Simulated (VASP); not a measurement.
# BAs in VASP: further runs

BAs is run at these levels: PBE; tasks: single point.

Program: VASP 6.6.1. These are calculated values, not measurements. Logs are shortened: lines on timing, memory, paths and dates and some standing lists are left out, and cuts for length are marked.

### Step 1. The cell of the first run

The structure is cubic, space group F-43m (No. 216). The conventional cell has a = 4.777 Å, b = 4.777 Å, c = 4.777 Å, α = 90.00°, β = 90.00°, γ = 90.00°. B (site symmetry -43m) has 4 As at 2.07 Å within 2.7 Å. Within 2.7 Å of As (site symmetry -43m) lie 4 B at 2.07 Å.

### Step 2. Single point, PBE

INCAR

```
PREC     = Accurate       # precision mode
ENCUT    = 520            # plane-wave cutoff, eV
EDIFF    = 1E-7           # SCF threshold, eV
ISMEAR   = 0              # smearing method
SIGMA    = 0.1            # smearing width, eV
LREAL    = Auto         
LASPH    = T              # aspherical terms in the spheres
NELM     = 100            # most SCF steps
ALGO     = Normal         # electronic algorithm
ISIF     = 2              # what is computed and relaxed
LWAVE    = F              # write WAVECAR
LCHARG   = F              # write CHGCAR
GGA      = PE             # functional
ISYM     = 0            
NBANDS   = 46             # bands
```

KPOINTS

```
Automatic mesh
0
Gamma
  2 2 2
  0.5 0.5 0.5
```

POSCAR

```
BAs
1.0
    4.7770000000      0.0000000000      4.7770000000
    4.7770000000      4.7770000000      0.0000000000
    0.0000000000      4.7770000000      4.7770000000
B As
8 8
Direct
    0.0000000000      0.0000000000      0.0000000000
    0.0000000000      0.5000000000      0.0000000000
    0.5000000000      0.0000000000      0.0000000000
    0.5000000000      0.5000000000      0.0000000000
    0.0000000000      0.0000000000      0.5000000000
    0.0000000000      0.5000000000      0.5000000000
    0.5000000000      0.0000000000      0.5000000000
    0.5000000000      0.5000000000      0.5000000000
    0.3750000000      0.3750000000      0.3750000000
    0.3750000000      0.8750000000      0.3750000000
    0.8750000000      0.3750000000      0.3750000000
    0.8750000000      0.8750000000      0.3750000000
    0.3750000000      0.3750000000      0.8750000000
    0.3750000000      0.8750000000      0.8750000000
    0.8750000000      0.3750000000      0.8750000000
    0.8750000000      0.8750000000      0.8750000000
```

Potentials or basis: VASP PAW PBE potentials, release 64 (B, As).

The run is started by

```console
$ cat potpaw_PBE.64/B/POTCAR potpaw_PBE.64/As/POTCAR > POTCAR
$ mpirun -np 1 vasp_std > vasp.out
```

OUTCAR:

```text
PREC = Accurate
   ENCUT = 520
   EDIFF = 1E-7
   ISMEAR = 0
   LREAL = Auto
   LASPH = T
   NELM = 100
   ISIF = 2
   GGA = PE
   ISYM = 0

 ion  position               nearest neighbor table
   1  0.000  0.000  0.000-  12 2.07  14 2.07  15 2.07  16 2.07
   2  0.000  0.500  0.000-  11 2.07  13 2.07  16 2.07  15 2.07
   3  0.500  0.000  0.000-  10 2.07  13 2.07  16 2.07  14 2.07
   4  0.500  0.500  0.000-   9 2.07  14 2.07  15 2.07  13 2.07
   5  0.000  0.000  0.500-  10 2.07  11 2.07  16 2.07  12 2.07
   6  0.000  0.500  0.500-   9 2.07  12 2.07  15 2.07  11 2.07
[... 8 lines left out ...]
  15  0.875  0.375  0.875-   1 2.07   4 2.07   6 2.07   2 2.07
  16  0.875  0.875  0.875-   2 2.07   3 2.07   5 2.07   1 2.07

IMPORTANT INFORMATION: All symmetrisations will be switched off!
NOSYMM: (Re-)initialisation of all symmetry stuff for point group C_1.

----------------------------------------------------------------------------------------

                                     Primitive cell

  volume of cell :     218.0197

  direct lattice vectors                    reciprocal lattice vectors
     4.777000000  0.000000000  4.777000000     0.104668202 -0.104668202  0.104668202
     4.777000000  4.777000000  0.000000000     0.104668202  0.104668202 -0.104668202
     0.000000000  4.777000000  4.777000000    -0.104668202  0.104668202  0.104668202

  length of vectors
     6.755698187  6.755698187  6.755698187     0.181290643  0.181290643  0.181290643

  position of ions in fractional coordinates (direct lattice)
     0.000000000  0.000000000  0.000000000
     0.000000000  0.500000000  0.000000000
     0.500000000  0.000000000  0.000000000
     0.500000000  0.500000000  0.000000000
     0.000000000  0.000000000  0.500000000
     0.000000000  0.500000000  0.500000000
[... 8 lines left out ...]
     0.875000000  0.375000000  0.875000000
     0.875000000  0.875000000  0.875000000

  ion indices of the primitive-cell ions
   primitive index   ion index
                 1           1
                 2           2
                 3           3
                 4           4
                 5           5
                 6           6
[... 8 lines left out ...]
                15          15
                16          16

----------------------------------------------------------------------------------------

 KPOINTS: Automatic mesh

Automatic generation of k-mesh.
 Grid dimensions read from file:
 generate k-points for:    2    2    2

 Generating k-lattice:

  Cartesian coordinates                     Fractional coordinates (reciprocal lattice)
     0.052334101 -0.052334101  0.052334101     0.500000000  0.000000000  0.000000000
     0.052334101  0.052334101 -0.052334101     0.000000000  0.500000000  0.000000000
    -0.052334101  0.052334101  0.052334101     0.000000000  0.000000000  0.500000000

  Length of vectors
     0.090645322  0.090645322  0.090645322

  Shift w.r.t. Gamma in fractional coordinates (k-lattice)
     0.500000000  0.500000000  0.500000000

 Subroutine IBZKPT returns following result:
 ===========================================

 Found     16 irreducible k-points:

 Following reciprocal coordinates:
            Coordinates               Weight
  0.250000  0.250000  0.250000      2.000000
  0.250000  0.000000  0.000000      2.000000
  0.000000  0.000000 -0.250000      2.000000
  0.000000  0.250000  0.000000      2.000000
 -0.250000  0.250000  0.250000      2.000000
  0.250000 -0.250000  0.250000      2.000000
[... 8 lines left out ...]
  0.000000  0.250000  0.500000      2.000000
  0.500000  0.250000  0.000000      2.000000
   k-points           NKPTS =     16   k-points in BZ     NKDIM =     16   number of bands    NBANDS=     46
   number of dos      NEDOS =    301   number of ions     NIONS =     16
   total plane-waves  NPLWV = 125000
   dimension x,y,z NGX =    50 NGY =   50 NGZ =   50
   dimension x,y,z NGXF=   100 NGYF=  100 NGZF=  100
   ions per type =               8   8
   NGX,Y,Z   is equivalent  to a cutoff of  12.30, 12.30, 12.30 a.u.
   NGXF,Y,Z  is equivalent  to a cutoff of  24.61, 24.61, 24.61 a.u.
 SYSTEM =  unknown system
   PREC   = accura    normal or accurate (medium, high low for compatibility)
   ISTART =      0    job   : 0-new  1-cont  2-samecut
   ICHARG =      2    charge: 1-file 2-atom 10-const
   ISPIN  =      1    spin polarized calculation?
   LNONCOLLINEAR =      F non collinear calculations
   LSORBIT =      F    spin-orbit coupling
   LASPH  =      T    aspherical Exc in radial PAW
   ENCUT  =  520.0 eV  38.22 Ry    6.18 a.u.  12.56 12.56 12.56*2*pi/ulx,y,z
   NELM   =    100;   NELMIN=  2; NELMDL= -5     # of ELM steps
   EDIFF  = 0.1E-06   stopping-criterion for ELM
   LREAL  =      T    real-space projection
   EDIFFG = 0.1E-05   stopping-criterion for IOM
   NSW    =      0    number of steps for IOM
   IBRION =     -1    ionic relax: 0-MD 1-quasi-New 2-CG
   NFREE  =      0    steps in history (QN), initial steepest desc. (CG)
   ISIF   =      2    stress and relaxation
   ISYM   =      0    0-nonsym 1-usesym 2-fastsym
   POTIM  = 0.5000    time-step for ionic-motion
   TEBEG  =    0.0;   TEEND  =   0.0 temperature during run
   PSTRESS=    0.0 pullay stress
   NELECT =      64.0000    total number of electrons
   NUPDOWN=      -1.0000    fix difference up-down
   EMIN   =  10.00;   EMAX   =-10.00  energy-range for DOS
   EFERMI =   0.00;   METHOD = LEGACY
   ISMEAR =     0;   SIGMA  =   0.10  broadening in eV -4-tet -1-fermi 0-gaus
   EFERMI_NEDOS =   21; number of points for ismear=-14 and -15
   IALGO  =     38    algorithm
   IMIX   =      4    mixing-type and parameters
     AMIX     =   0.40;   BMIX     =  1.00
     AMIX_MAG =   1.60;   BMIX_MAG =  1.00
  volume/ion in A,a.u.               =      13.63        91.95
  Fermi-wavevector in a.u.,A,eV,Ry     =   1.088018  2.056057 16.106360  1.183784
  Thomas-Fermi vector in A             =   2.224191
   LORBIT       =      0    0 simple, 1 ext, 2 COOP (PROOUT), +10 PAW based schemes
   GGA     = PE    functional components
   LHFCALC =     F    Hartree Fock is set to
   AEXX    =    0.0000 exact exchange contribution
   IVDW    =     0    specifies the selected vdW correction
   LEPSILON=     F    determine dielectric tensor
   LRPA    =     F    only Hartree local field effects (RPA)
 non-spin polarized calculation
 Gauss-broadening in eV      SIGMA  =   0.10
  energy-cutoff  :      520.00
  volume of cell :      218.02
 maximum number of plane-waves:      5880
   NGX = 25   NGY = 25   NGZ = 25

 number of electron      64.0000004 magnetization

 Free energy of the ion-electron system (eV)
  ---------------------------------------------------
  ext. energy  EPLUGINS =         0.00000000
  ---------------------------------------------------
  free energy    TOTEN  =       -91.24467040 eV

  energy without entropy =      -91.24467040  energy(sigma->0) =      -91.24467040

 E-fermi :   6.2005     XC(G=0): -10.5840

 val. band max:        5.6882450772   @ k =   0.0000   0.2500   0.0000
 cond. band min:       7.7574525416   @ k =   0.0000   0.2500   0.0000
 fundamental gap:      2.0692074644
 Fermi energy:         6.2005270618

 k-point     1 :       0.2500    0.2500    0.2500
  band No.  band energies     occupation
      1      -9.0190      2.00000
      2      -7.1666      2.00000
      3      -6.3119      2.00000
      4      -6.3119      2.00000
      5      -6.3119      2.00000
      6      -5.4610      2.00000
[... 36 lines left out ...]
     43       9.5211      0.00000
     44       9.9798      0.00000

 k-point     2 :       0.2500    0.0000    0.0000
  band No.  band energies     occupation
      1      -9.0190      2.00000
      2      -7.1666      2.00000
      3      -6.3119      2.00000
      4      -6.3119      2.00000
      5      -6.3119      2.00000
      6      -5.4610      2.00000
[... 36 lines left out ...]
     43       9.5211      0.00000
     44       9.9798      0.00000

 k-point     3 :       0.0000    0.0000   -0.2500
  band No.  band energies     occupation
      1      -9.0190      2.00000
      2      -7.1666      2.00000
      3      -6.3119      2.00000
      4      -6.3119      2.00000
      5      -6.3119      2.00000
      6      -5.4610      2.00000
[... 36 lines left out ...]
     43       9.5211      0.00000
     44       9.9798      0.00000

 k-point     4 :       0.0000    0.2500    0.0000
  band No.  band energies     occupation
      1      -9.0190      2.00000
      2      -7.1666      2.00000
      3      -6.3119      2.00000
      4      -6.3119      2.00000
      5      -6.3119      2.00000
      6      -5.4610      2.00000
[... 506 lines left out ...]
     43      11.0311      0.00000
     44      11.1909      0.00000

 k-point    15 :       0.0000    0.2500    0.5000
  band No.  band energies     occupation
      1      -8.3479      2.00000
      2      -7.7153      2.00000
      3      -7.0644      2.00000
      4      -6.5529      2.00000
      5      -6.5529      2.00000
      6      -5.7771      2.00000
[... 36 lines left out ...]
     43      11.0311      0.00000
     44      11.1909      0.00000

 k-point    16 :       0.5000    0.2500    0.0000
  band No.  band energies     occupation
      1      -8.3479      2.00000
      2      -7.7153      2.00000
      3      -7.0644      2.00000
      4      -6.5529      2.00000
      5      -6.5529      2.00000
      6      -5.7771      2.00000
[... 36 lines left out ...]
     43      11.0311      0.00000
     44      11.1909      0.00000
 [bands above 44 left out]

------------------------ aborting loop because EDIFF is reached ----------------------------------------

  FORCE on cell =-STRESS in cart. coord.  units (eV):
  Direction    XX          YY          ZZ          XY          YZ          ZX
  --------------------------------------------------------------------------------------
  -------------------------------------------------------------------------------------
  Total        4.5291780      4.5291782      4.5291784     -0.0000049     -0.0000043     -0.0000055
  in kB       33.2839035     33.2839051     33.2839062     -0.0000359     -0.0000318     -0.0000402
  external PRESSURE =      33.2839049 kB  Pullay stress =       0.0000000 kB

 VOLUME and BASIS-vectors are now :
 -----------------------------------------------------------------------------
  energy-cutoff  :      520.00
  volume of cell :      218.02
      direct lattice vectors                 reciprocal lattice vectors
     4.777000000  0.000000000  4.777000000     0.104668202 -0.104668202  0.104668202
     4.777000000  4.777000000  0.000000000     0.104668202  0.104668202 -0.104668202
     0.000000000  4.777000000  4.777000000    -0.104668202  0.104668202  0.104668202

 POSITION                                       TOTAL-FORCE (eV/Angst)
 -----------------------------------------------------------------------------------
      0.00000      0.00000      0.00000        -0.000000     -0.000001      0.000000
      2.38850      2.38850      0.00000         0.000000      0.000001     -0.000000
      2.38850      0.00000      2.38850        -0.000000     -0.000000      0.000001
      4.77700      2.38850      2.38850         0.000000      0.000000     -0.000000
      0.00000      2.38850      2.38850         0.000000     -0.000000      0.000000
      2.38850      4.77700      2.38850         0.000000      0.000000     -0.000001
[... 8 lines left out ...]
      5.97125      5.97125      8.35975         0.000001      0.000000      0.000000
      8.35975      8.35975      8.35975        -0.000000     -0.000000      0.000000
 -----------------------------------------------------------------------------------
    total drift:                                0.000002      0.000006      0.000004

  FREE ENERGIE OF THE ION-ELECTRON SYSTEM (eV)
  ---------------------------------------------------
  free  energy   TOTEN  =       -91.2446704036 eV

  energy  without entropy=      -91.2446704036  energy(sigma->0) =      -91.24467040
```

Run time: 9.3 min. Hardware: 1 thread of Intel Xeon 8259CL, shared host; peak memory 0.38 GiB.

What came out:

```
Free energy            : -91.2447 eV
Pressure               : 3.3 GPa
Band gap on the k mesh : 2.07 eV
```

Caveat: the k points lie up to 0.57 Å⁻¹ apart; a shifted mesh leaves out Γ, where band edges can lie. A k mesh can miss the band edges.

[end of part 1 of 2]
